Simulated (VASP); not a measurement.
**VN: single point with PBE**

VN:

```
V N
1.0
     0.00000    2.06400    2.06400
     2.06400    0.00000    2.06400
     2.06400    2.06400    0.00000
V N
1 1
Direct
  0.00000 0.00000 0.00000
  0.50000 0.50000 0.50000
```

```yaml
Program: VASP 6.6.1
Task: single point
Functional: PBE
Potentials_or_basis: VASP PAW PBE potentials, release 64 (V_sv, N)
Cutoff: 600 eV
k_mesh: 20 × 20 × 20
Occupations: gaussian, width 0.15 eV
Spin: collinear spin
Starting_moments: "[0.11, 0.0] μB"
```

The pressure is -1.9 GPa. The band gap on the k mesh is zero (filled and empty bands overlap) and the net moment is 0.00 μB per cell. The valence electrons inside the program's atomic spheres are V 11.65; N 3.75.

Levels at points of the mesh, in eV from the Fermi level:
Spin up:
| k point | band 6 | band 7 | band 8 | band 9 | band 10 | band 11 | band 12 | band 13 |
| --- | --- | --- | --- | --- | --- | --- | --- | --- |
| (0.00, 0.00, 0.00) | -2.21 | -2.21 | -2.21 | -1.51 | -1.51 | -1.51 | -0.46 | -0.46 |
| (0.50, 0.00, 0.00) | -8.85 | -6.04 | -6.04 | 0.59 | 0.59 | 1.46 | 4.97 | 4.97 |
| (0.50, 0.50, 0.00) | -6.64 | -3.78 | -3.64 | -3.64 | 0.51 | 1.21 | 1.21 | 2.66 |
Spin down:
```csv
k point,band 5,band 6,band 7,band 8,band 9,band 10,band 11,band 12,band 13,band 14
"(0.00, 0.00, 0.00)",-17.92,-2.21,-2.21,-2.21,-1.51,-1.51,-1.51,-0.46,-0.46,5.93
"(0.50, 0.00, 0.00)",-15.23,-8.85,-6.04,-6.04,0.59,0.59,1.46,4.97,4.97,6.23
"(0.50, 0.50, 0.00)",-16.14,-6.64,-3.78,-3.64,-3.64,0.51,1.21,1.21,2.66,10.36
```

Run time: 4.9 min on 1 thread of Oxide Virtual Turin-like Processor, with other jobs on the host, peak memory 0.25 GiB.

With open d or f shells a metallic result of PBE can be an artefact of self-interaction; +U or a hybrid may open a gap.
